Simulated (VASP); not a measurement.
The system is Si.

```
Si
1.0
     0.00000    2.73492    2.73492
     2.73492    0.00000    2.73492
     2.73492    2.73492    0.00000
Si
2
Direct
  0.00000 0.00000 0.00000
  0.25000 0.25000 0.25000
```

Base run:

* Program: VASP 6.6.1
* Functional: PBE
* Potentials or basis: VASP PAW PBE potentials, release 64 (Si)
* Cutoff: 520 eV
* k mesh: 6 × 6 × 6
* Occupations: fermi-dirac, width 0.05 eV
* Spin: no spin polarisation

Its results: band gap on the k mesh 0.75 eV, indirect (least direct gap 2.55 eV); pressure 0.0 GPa.

**Question.** The run is repeated on the same cell with these changes: k mesh from 6 × 6 × 6 to 18 × 18 × 18. What comes out?

**Answer.** Band gap on the k mesh 0.62 eV, indirect (least direct gap 2.56 eV); pressure -0.1 GPa.

A k mesh can miss the band edges.

Of two timed runs behind this (inputs of 2 atoms), the shorter needed 5.4 s of wall time and the longer 42 s, on one MPI rank of Intel Xeon 6975P-C (Granite Rapids). The hosts were shared with other jobs, which can slow a run.
